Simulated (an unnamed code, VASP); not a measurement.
Two plane-wave programs on As

```xyz
2
Lattice="1.8808 1.0859 3.5141 -1.8808 1.0859 3.5141 0.0000 -2.1718 3.5141" Properties=species:S:1:pos:R:3 pbc="T T T"
As    0.0000    0.0000    2.3825
As    0.0000    0.0000    8.1597
```

Alike in both runs: task single point; functional r2SCAN-based global hybrid with a share of 0.35 of exact exchange; k mesh 5 × 5 × 5; occupations fermi-dirac, width 0.05 eV; no spin polarisation.

|  | VASP | unnamed code |
| --- | --- | --- |
| version | VASP 6.6.1 | unnamed code |
| potentials or method | VASP PAW PBE potentials, release 64 (As) | unnamed-code PAW |
| plane-wave cutoff (eV) | 520 | 500 |
| valence electrons in the cell | 10 | 30 |

The unnamed code gave:

| Property | Result |
| --- | --- |
| gap on the k mesh at the Fermi level (eV) | 1.05 |
| least direct gap on the mesh (eV) | 1.43 |
| pressure (GPa) | -0.8 |
| traceless stress, the component that is largest in VASP (GPa) | 0.74 |
| rms of the force components (eV/Å) | 0.165 |

What did VASP give for the same quantities?

gap on the k mesh at the Fermi level (eV): 1.15; least direct gap on the mesh (eV): 1.52; pressure (GPa): -1.6; traceless stress, the component that is largest in VASP (GPa): 0.81; rms of the force components (eV/Å): 0.182.

VASP's potentials were made for PBE, not for r2SCAN-based global hybrid. Atom by atom the forces differ by 0.016 eV/Å (rms over components). VASP's potentials hold 10 valence electrons a cell and the unnamed code's 30, so a difference there can come from the potentials and not from the codes.

Noted on the unnamed code's run: odd divisions of the mesh miss points on the zone boundary, where band edges often lie, so the gap on the mesh can be too wide.

Time and hardware:

- unnamed code: 27 s of wall time on 2 threads of an Arm Neoverse V2, started by `dft run input.yaml --threads 2 --pin off --max-ram 5632MiB --backend cpu --events-out ev --progress --plain --runs-dir out`.

Each time is that of a single run on a shared host, so it is rough. A run may also have computed things that aren't shown. The unnamed code was a development build. These times show the scale of the cost.
